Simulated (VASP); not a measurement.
# InP (F-43m) in VASP: elastic constants with PBEsol

Aim: the elastic constants of InP with PBEsol.

Everything below comes from runs of VASP 6.6.1. Logs are shortened: lines on timing, memory, paths and dates and some standing lists are left out, and cuts for length are marked.

## (1) The cell of the first run

Symmetry: F-43m, No. 216, cubic system. Conventional cell: a = 5.878 Å, b = 5.878 Å, c = 5.878 Å, α = 90.00°, β = 90.00°, γ = 90.00°. In (site symmetry -43m) has 4 P at 2.55 Å within 3.4 Å. P (site symmetry -43m) has 4 In at 2.55 Å within 3.4 Å.

## (2) Elastic constants, PBEsol

INCAR

```
SYSTEM = InP
PREC     = Accurate       ! precision mode
ENCUT    = 500            ! plane-wave cutoff, eV
EDIFF    = 1E-8           ! SCF threshold, eV
ISMEAR   = 0              ! smearing method
SIGMA    = 0.01           ! smearing width, eV
LREAL    = .FALSE.        ! projectors in reciprocal space
LASPH    = .TRUE.         ! aspherical terms in the spheres
NELM     = 120            ! most SCF steps
ALGO     = Normal         ! electronic algorithm
ISIF     = 3              ! what is computed and relaxed
LWAVE    = .FALSE.        ! write WAVECAR
LCHARG   = .TRUE.         ! write CHGCAR
GGA      = PS             ! functional
NBANDS   = 16             ! bands
IBRION   = 6              ! ionic algorithm
NFREE    = 2            
POTIM    = 0.015          ! step
NSW      = 1              ! ionic steps
GGA_COMPAT= .FALSE.
```

KPOINTS

```
Automatic mesh
0
G
  10 10 10
  0 0 0
```

POSCAR

```
InP
1.0
    0.0000000000      2.9390910407      2.9390910407
    2.9390910407      0.0000000000      2.9390910407
    2.9390910407      2.9390910407      0.0000000000
In P
1 1
Direct
    0.0000000000      0.0000000000      0.0000000000
    0.2500000000      0.2500000000      0.2500000000
```

Potentials or basis: VASP PAW PBE potentials, release 64 (In_d, P).

On the command line:

```bash
cat potpaw_PBE.64/In_d/POTCAR potpaw_PBE.64/P/POTCAR > POTCAR
mpirun -np 1 vasp_std > vasp.out
```

OUTCAR:

```text
SYSTEM = InP
   PREC = Accurate
   ENCUT = 500
   EDIFF = 1E-8
   ISMEAR = 0
   LREAL = .FALSE.
   LASPH = .TRUE.
   NELM = 120
   ISIF = 3
   GGA = PS
   IBRION = 6
   NFREE = 2
   POTIM = 0.015
   NSW = 1

 ion  position               nearest neighbor table
   1  0.000  0.000  0.000-   2 2.55   2 2.55   2 2.55   2 2.55
   2  0.250  0.250  0.250-   1 2.55   1 2.55   1 2.55   1 2.55

  LATTYP: Found a face centered cubic cell.
 ALAT       =     5.8781820814

  Lattice vectors:

 A1 = (   0.0000000000,   2.9390910407,   2.9390910407)
 A2 = (   2.9390910407,   0.0000000000,   2.9390910407)
 A3 = (   2.9390910407,   2.9390910407,   0.0000000000)

Analysis of symmetry for initial positions (statically):
=====================================================================
 Subroutine PRICEL returns:
 Original cell was already a primitive cell.

 Routine SETGRP: Setting up the symmetry group for a
 face centered cubic supercell.

 Subroutine GETGRP returns: Found 24 space group operations
 (whereof 24 operations were pure point group operations)
 out of a pool of 48 trial point group operations.

The static configuration has the point symmetry T_d .

Analysis of symmetry for dynamics (positions and initial velocities):
=====================================================================
 Subroutine PRICEL returns:
 Original cell was already a primitive cell.

 Routine SETGRP: Setting up the symmetry group for a
 face centered cubic supercell.

 Subroutine GETGRP returns: Found 24 space group operations
 (whereof 24 operations were pure point group operations)
 out of a pool of 48 trial point group operations.

The dynamic configuration has the point symmetry T_d .

[... 347 lines left out ...]
  band No.  band energies     occupation
      1      -9.1391      2.00000
      2      -9.1358      2.00000
      3      -9.1319      2.00000
      4      -8.9852      2.00000
      5      -8.9852      2.00000
      6      -6.4923      2.00000
[... 433 lines left out ...]
      3      -9.0565      2.00000
      4      -9.0202      2.00000
      5      -8.9590      2.00000
      6      -4.8245      2.00000
[... 8 lines left out ...]
     15      15.5717      0.00000
     16      17.5743      0.00000

 [... further k-points ...]

------------------------ aborting loop because EDIFF is reached ----------------------------------------

  FORCE on cell =-STRESS in cart. coord.  units (eV):
  Direction    XX          YY          ZZ          XY          YZ          ZX
  --------------------------------------------------------------------------------------
  -------------------------------------------------------------------------------------
  Total       -0.0008358      0.0016202      0.0016202      0.0000000      0.1177003      0.0000000
  in kB       -0.0263725      0.0511210      0.0511210      0.0000000      3.7138052      0.0000000
  external PRESSURE =       0.0252898 kB  Pullay stress =       0.0000000 kB
[... 17 lines left out ...]
  FREE ENERGIE OF THE ION-ELECTRON SYSTEM (eV)
  ---------------------------------------------------
  free  energy   TOTEN  =        -9.1557962073 eV

  energy  without entropy=       -9.1557962073  energy(sigma->0) =       -9.15579621

 INTERNAL STRAIN TENSORS FROM STRAINED CELLS
 ============================================

 INTERNAL STRAIN TENSOR FOR ION    1 for displacements in x,y,z  (eV/Angst):
          X           Y           Z          XY          YZ          ZX
  --------------------------------------------------------------------------------
  x     0.00000     0.00000    -0.00000    -0.00000     7.85818    -0.00000
  y    -0.00000    -0.00000    -0.00000    -0.00000     0.00000     7.85844
  z    -0.00000     0.00000     0.00000     7.85869     0.00000    -0.00000

 INTERNAL STRAIN TENSORS FROM DISPLACED ATOMS
 ============================================

 INTERNAL STRAIN TENSOR FOR ION    1 for displacements in x,y,z  (eV/Angst):
          X           Y           Z          XY          YZ          ZX
  --------------------------------------------------------------------------------
  x    -0.00000     0.00000     0.00000     0.00000     7.85140     0.00000
  y     0.00000     0.00000     0.00000     0.00000     0.00000     7.85140
  z     0.00000     0.00000    -0.00000     7.85140     0.00000     0.00000

 INTERNAL STRAIN TENSOR FOR ION    2 for displacements in x,y,z  (eV/Angst):
          X           Y           Z          XY          YZ          ZX
  --------------------------------------------------------------------------------
  x     0.00000    -0.00000    -0.00000     0.00000    -7.84966     0.00000
  y     0.00000    -0.00000     0.00000     0.00000     0.00000    -7.84966
  z     0.00000     0.00000     0.00000    -7.84966     0.00000     0.00000

 Eigenvectors and eigenvalues of the dynamical matrix
 ----------------------------------------------------

   1 f  =    8.853099 THz    55.625663 2PiTHz  295.307604 cm-1    36.613460 meV
             X         Y         Z           dx          dy          dz
      0.000000  0.000000  0.000000    -0.460979    0.000000    0.000000
      1.469546  1.469546  1.469546     0.887411    0.000000    0.000000
[... 21 lines left out ...]
   6 f/i=    0.000550 THz     0.003458 2PiTHz    0.018359 cm-1     0.002276 meV
             X         Y         Z           dx          dy          dz
      0.000000  0.000000  0.000000    -0.887411    0.000000    0.000000
      1.469546  1.469546  1.469546    -0.460979    0.000000    0.000000

--------------------------------------------------------------------------------------------------------

 ELASTIC MODULI CONTR FROM IONIC RELAXATION (kBar)
 Direction    XX          YY          ZZ          XY          YZ          ZX
 --------------------------------------------------------------------------------
 XX          -0.0000      0.0000      0.0000      0.0000      0.0000      0.0000
 YY           0.0000     -0.0000      0.0000      0.0000     -0.0000     -0.0000
 ZZ           0.0000      0.0000     -0.0000      0.0000     -0.0000      0.0000
 XY           0.0000      0.0000      0.0000   -248.5635      0.0000      0.0000
 YZ           0.0000     -0.0000     -0.0000      0.0000   -248.5635      0.0000
 ZX           0.0000     -0.0000      0.0000      0.0000      0.0000   -248.5635
 --------------------------------------------------------------------------------

 TOTAL ELASTIC MODULI (kBar)
 Direction    XX          YY          ZZ          XY          YZ          ZX
 --------------------------------------------------------------------------------
 XX         943.3586    526.9256    526.9256     -0.0000      0.0000      0.0000
 YY         526.9256    943.3586    526.9256      0.0000     -0.0000     -0.0000
 ZZ         526.9256    526.9256    943.3586      0.0000     -0.0000      0.0000
 XY          -0.0000      0.0000      0.0000    432.7444      0.0000      0.0000
 YZ           0.0000     -0.0000     -0.0000      0.0000    432.7444      0.0000
 ZX           0.0000     -0.0000      0.0000      0.0000      0.0000    432.7444
 --------------------------------------------------------------------------------
```

OSZICAR:

```text
N       E                     dE             d eps       ncg     rms          rms(c)
DAV:   1     0.110708709128E+03    0.11071E+03   -0.82571E+03  1520   0.121E+03
DAV:   2    -0.214777869070E+01   -0.11286E+03   -0.10800E+03  1688   0.294E+02
[... 206 lines left out ...]
DAV:   2    -0.915588360527E+01   -0.19034E-02   -0.21401E-02  7144   0.880E-01    0.736E-02
DAV:   3    -0.915580471562E+01    0.78890E-04   -0.37658E-04  6512   0.160E-01    0.326E-02
DAV:   4    -0.915579606701E+01    0.86486E-05   -0.72989E-05  7256   0.723E-02    0.115E-02
DAV:   5    -0.915579615086E+01   -0.83846E-07   -0.13739E-05  6504   0.252E-02    0.705E-03
DAV:   6    -0.915579622121E+01   -0.70354E-07   -0.92774E-07  7016   0.816E-03    0.360E-03
DAV:   7    -0.915579620355E+01    0.17662E-07   -0.20229E-07  7104   0.390E-03    0.503E-04
DAV:   8    -0.915579620730E+01   -0.37512E-08   -0.40994E-08  6992   0.127E-03
  17 F= -.91557962E+01 E0= -.91557962E+01  d E =-.128323E-35
```

stdout:

```text
POSCAR found type information on POSCAR InP
 POSCAR found :  2 types and       2 ions
 scaLAPACK will be used
 -----------------------------------------------------------------------------
|                                                                             |
|                                                                             |
|     You enforced a specific xc type in the INCAR file but a different       |
|     I HOPE YOU KNOW WHAT YOU ARE DOING!                                     |
[... 32 lines left out ...]
 Finite differences progress:
 bond charge predicted
 Finite differences progress:
 bond charge predicted
 Finite differences progress:
 bond charge predicted
 Finite differences progress:
 bond charge predicted
 Finite differences progress:
 bond charge predicted
 Finite differences progress:
 bond charge predicted
 Finite differences progress:
```

Run time: 39 min. Hardware: 1 thread of Oxide Virtual Turin-like, shared host; peak memory 0.41 GiB.

What came out:

```yaml
Elastic_constants_C11_C12_C44: 94, 53, 43 GPa
Voigt_bulk_modulus: 67 GPa
Highest_phonon_frequency_at_Γ_LO-TO_splitting_left_out: 295 cm⁻¹
```

Phonon frequencies in cm⁻¹ (negative: imaginary):
```tsv
q point	frequencies
(0.000, 0.000, 0.000)	0 0 0 295 295 295
```

Elastic tensor in Voigt notation (GPa, in the Cartesian axes of the cell as first typed):
```
94 53 53  0  0  0
53 94 53  0  0  0
53 53 94  0  0  0
 0  0  0 43  0  0
 0  0  0  0 43  0
 0  0  0  0  0 43
```

Clamped-ion elastic tensor (GPa):
```
94 53 53  0  0  0
53 94 53  0  0  0
53 53 94  0  0  0
 0  0  0 68  0  0
 0  0  0  0 68  0
 0  0  0  0  0 68
```

Caveat: the PAW data sets were made with another functional, which shifts forces and pressure a little; spin-orbit coupling is left out, which moves the levels of the heavy elements.
